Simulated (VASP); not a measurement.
# Pb8F15 (a cell with a defect) in VASP: further runs, part 2 of 2

VASP 6.6.1. Earlier steps stand in the parts before.

### Step 3. Single point, PBEsol

The input, INCAR:

```
SYSTEM = Pb8F15
ALGO = Normal ; EDIFF = 1E-7
ENCUT = 520 ; GGA = PS
ISIF = 2 ; ISMEAR = 0
KPAR = 2 ; LASPH = .True.
LCHARG = .False. ; LREAL = Auto
LWAVE = .False. ; NBANDS = 126
NELECT = 216.0 ; NELM = 100
PREC = Accurate ; SIGMA = 0.05
```

The input, KPOINTS:

```
k-points
0
Gamma
  4 4 4
  0 0 0
```

The input, POSCAR:

```
Pb8F15
1.0
    0.0000000000     -5.8988066294     -5.8988066294
   -5.8988066294     -5.8988066294      0.0000000000
   -5.8988066294      0.0000000000     -5.8988066294
Pb F
8 15
Direct
    0.5007473012     -0.0002491182     -0.0002491182
    0.5037662169      0.5037662169     -0.0112986413
    0.5037662169     -0.0112986413      0.5037662169
    0.5037662169      0.5037662169      0.5037662169
    0.9997509446     -0.0002491182     -0.0002491182
    0.9997509446      0.5007473012     -0.0002491182
    0.9997509446     -0.0002491182      0.5007473012
    0.9887012520      0.5037662169      0.5037662169
    0.3819181813      0.8680817700      0.3819181813
    0.3819181813      0.3819181813      0.8680817700
    0.3819180966      0.8680818548      0.8680818548
    0.8680817700      0.3819181813      0.3819181813
    0.8680818548      0.8680818548      0.3819180966
    0.8680818548      0.3819180966      0.8680818548
    0.8750000338      0.8750000338      0.8750000338
    0.1250000290      0.1250000290      0.1250000290
    0.1307585667      0.6192414381      0.1307585667
    0.1307585667      0.1307585667      0.6192414381
    0.1307585667      0.6192414381      0.6192414381
    0.6192414381      0.1307585667      0.1307585667
    0.6192414381      0.6192414381      0.1307585667
    0.6192414381      0.1307585667      0.6192414381
    0.6249999757      0.6249999757      0.6249999757
```

Potentials or basis: VASP PAW PBE potentials, release 64 (Pb_d, F).

Command:

```console
cat potpaw_PBE.64/Pb_d/POTCAR potpaw_PBE.64/F/POTCAR > POTCAR
mpirun -np 2 vasp_std > vasp.out
```

OUTCAR:

```text
SYSTEM = Pb8F15
   EDIFF = 1E-7
   ENCUT = 520
   GGA = PS
   ISIF = 2
   ISMEAR = 0
   LASPH = .True.
   LREAL = Auto
   NELECT = 216.0
   NELM = 100
   PREC = Accurate

 ion  position               nearest neighbor table
   1  0.501  1.000  1.000-  15 2.55  16 2.56  21 2.59  22 2.59  20 2.59  11 2.60   9 2.60  10 2.60

   2  0.504  0.504  0.989-  23 2.48  14 2.48  11 2.48  10 2.48  20 2.54  17 2.54  21 2.54   8 4.05
                             3 4.05   4 4.05
   3  0.504  0.989  0.504-  23 2.48  13 2.48  11 2.48   9 2.48  20 2.54  18 2.54  22 2.54   8 4.05
                             2 4.05   4 4.05
   4  0.504  0.504  0.504-  23 2.48  10 2.48  12 2.48   9 2.48  21 2.54  22 2.54  19 2.54   8 4.05
[... 1235 lines left out ...]
  in kB      -39.4985237    -39.4985237    -39.4985237      0.0000000      0.0000000     -0.0000000
  external PRESSURE =     -39.4985237 kB  Pullay stress =       0.0000000 kB

 VOLUME and BASIS-vectors are now :
 -----------------------------------------------------------------------------
  energy-cutoff  :      520.00
  volume of cell :      410.51
      direct lattice vectors                 reciprocal lattice vectors
     0.000000000 -5.898806629 -5.898806629     0.084762907 -0.084762907 -0.084762907
    -5.898806629 -5.898806629  0.000000000    -0.084762907 -0.084762907  0.084762907
    -5.898806629  0.000000000 -5.898806629    -0.084762907  0.084762907 -0.084762907

 POSITION                                       TOTAL-FORCE (eV/Angst)
 -----------------------------------------------------------------------------------
    -11.79467     -8.85115     -8.85115        -0.003913      0.003913      0.003913
     -8.80378     -5.94324     -8.80378        -0.001503      0.001503     -0.001503
     -8.80378     -8.80378     -5.94324        -0.001503     -0.001503      0.001503
     -5.94324     -5.94324     -5.94324         0.001503      0.001503      0.001503
    -11.79467    -11.79467    -11.79467        -0.003913     -0.003913     -0.003913
     -8.85115     -8.85115    -11.79467         0.003913      0.003913     -0.003913
[... 15 lines left out ...]
     -4.42411     -4.42411     -7.30557         0.000000      0.000000      0.000494
     -7.37351     -7.37351     -7.37351         0.000000      0.000000      0.000000
 -----------------------------------------------------------------------------------
    total drift:                                0.002602     -0.002370     -0.001189

  FREE ENERGIE OF THE ION-ELECTRON SYSTEM (eV)
  ---------------------------------------------------
  free  energy   TOTEN  =      -117.8883966074 eV

  energy  without entropy=     -117.8883966074  energy(sigma->0) =     -117.88839661
```

OSZICAR:

```text
N       E                     dE             d eps       ncg     rms          rms(c)
DAV:   1     0.348160843290E+04    0.34816E+04   -0.10150E+05  2016   0.200E+03
DAV:   2     0.612812803914E+03   -0.28688E+04   -0.27795E+04  2160   0.593E+02
DAV:   3    -0.611505089361E+02   -0.67396E+03   -0.63983E+03  2328   0.304E+02
[... 11 lines left out ...]
DAV:  15    -0.117888395883E+03   -0.10908E-05   -0.68649E-06  2816   0.979E-03    0.210E-03
DAV:  16    -0.117888396141E+03   -0.25878E-06   -0.46312E-07  2000   0.287E-03    0.889E-04
DAV:  17    -0.117888396501E+03   -0.35979E-06   -0.14071E-07  1488   0.175E-03    0.785E-04
DAV:  18    -0.117888396606E+03   -0.10481E-06   -0.29428E-08  1464   0.136E-03    0.403E-04
DAV:  19    -0.117888396607E+03   -0.13133E-08   -0.85683E-08  1272   0.117E-03
   1 F= -.11788840E+03 E0= -.11788840E+03  d E =-.101527E-14
```

stdout:

```text
POSCAR found type information on POSCAR PbF
 POSCAR found :  2 types and      23 ions
 scaLAPACK will be used
 -----------------------------------------------------------------------------
|                                                                             |
|                                                                             |
|     You enforced a specific xc type in the INCAR file but a different       |
|     I HOPE YOU KNOW WHAT YOU ARE DOING!                                     |
|                                                                             |
 -----------------------------------------------------------------------------

 LDA part: xc-table for (Slater+PW92), standard interpolation
 POSCAR, INCAR and KPOINTS ok, starting setup
 FFT: planning ... GRIDC
 FFT: planning ... GRID_SOFT
 FFT: planning ... GRID
 WAVECAR not read
 entering main loop
 the old and the new charge density differ
 old charge density:   217.00000 new  216.00000
BRMIX: very serious problems
 the old and the new charge density differ
 old charge density:   217.00000 new  216.00000
    0.194E+01
```

It took 15 min on 2 MPI ranks of Intel Xeon Platinum 8375C at 2.90GHz (Ice Lake), shared host; peak memory 0.68 GiB.

What came out:

```yaml
Free_energy: -117.8884 eV
Largest_force: 0.007 eV/Å
```

Forces on the atoms (eV/Å):
```
Pb  -0.004  0.004  0.004
Pb  -0.002  0.002 -0.002
Pb  -0.002 -0.002  0.002
Pb   0.002  0.002  0.002
Pb  -0.004 -0.004 -0.004
Pb   0.004  0.004 -0.004
Pb   0.004 -0.004  0.004
Pb   0.002 -0.002 -0.002
F    0.000  0.000  0.002
F    0.000  0.002  0.000
F   -0.002  0.000  0.000
F    0.002  0.000  0.000
F    0.000 -0.002  0.000
F    0.000  0.000 -0.002
F    0.000  0.000  0.000
F    0.000  0.000  0.000
F    0.000  0.000  0.000
F    0.000  0.000  0.000
F    0.000  0.000  0.000
F    0.000  0.000  0.000
F    0.000  0.000  0.000
F    0.000  0.000  0.000
F    0.000  0.000  0.000
```

Caveat: the cell carries a net charge on a neutralising background, which shifts energy and pressure; the cell is charged against a uniform background, so pressure and absolute levels hang on convention; the PAW data sets were made with another functional, which shifts forces and pressure a little.
